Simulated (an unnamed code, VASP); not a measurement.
# One calculation of S, two programs

The input INCAR:

```
PREC = Accurate ; ENCUT = 520
EDIFF = 1E-6 ; ISMEAR = 0
SIGMA = 0.15 ; LREAL = F
LASPH = T ; NELM = 80
ALGO = Normal ; ISIF = 2
LWAVE = F ; LCHARG = T
GGA = PS ; LELF = T
LVHAR = T ; NBANDS = 9
```

Contents of KPOINTS:

```
Automatic mesh
0
Gamma
  20 20 20
```

POSCAR

```
S
1.0
    0.0000000000      2.0940678612      1.9444915854
    2.0940678612      0.0000000000      1.9444915854
    2.0940678612      2.0940678612      0.0000000000
S
1
Direct
    0.0000000000      0.0000000000      0.0000000000
```

Input for the unnamed code:

```yaml
crystal:
  lattice:
    - [0.0, 2.0940678612, 1.9444915854]
    - [2.0940678612, 0.0, 1.9444915854]
    - [2.0940678612, 2.0940678612, 0.0]
  atoms:
    - { symbol: S, position: [0.0, 0.0, 0.0] }
basis:
  ecutwfc: 420
kpoints:
  mp_grid: { grid: [20, 20, 20] }
hamiltonian:
  xc: pbesol
scf:
  occupations: { method: gaussian, width: 0.15 }
output:
  forces: true
  stress: true
  eigenvalues: true
```

Change from the starting cell: strain +0.050 along x and y, -0.025 along z, atoms carried along.

Alike in both runs: task single point; functional PBEsol; k mesh 20 × 20 × 20; occupations gaussian, width 0.15 eV; no spin polarisation.

|  | VASP | unnamed code |
| --- | --- | --- |
| version | VASP 6.6.1 | unnamed code |
| potentials or method | VASP PAW PBE potentials, release 64 (S) | scalar-relativistic, plane waves, PAW |
| plane-wave cutoff (eV) | 520 | 420 |
| valence electrons in the cell | 6 | 6 |

VASP gave:

| Property | Result |
| --- | --- |
| gap on the k mesh at the Fermi level (eV) | none |
| pressure (GPa) | -9.7 |
| traceless stress, the component that is largest in VASP (GPa) | -3.37 |

Q: Estimate the unnamed code's values.

A: gap on the k mesh at the Fermi level (eV): none; pressure (GPa): -9.7; traceless stress, the component that is largest in VASP (GPa): -3.38.

VASP's potentials were made for PBE, not for PBEsol. A gap of «none» marks a metal or a gap that the smearing closes.
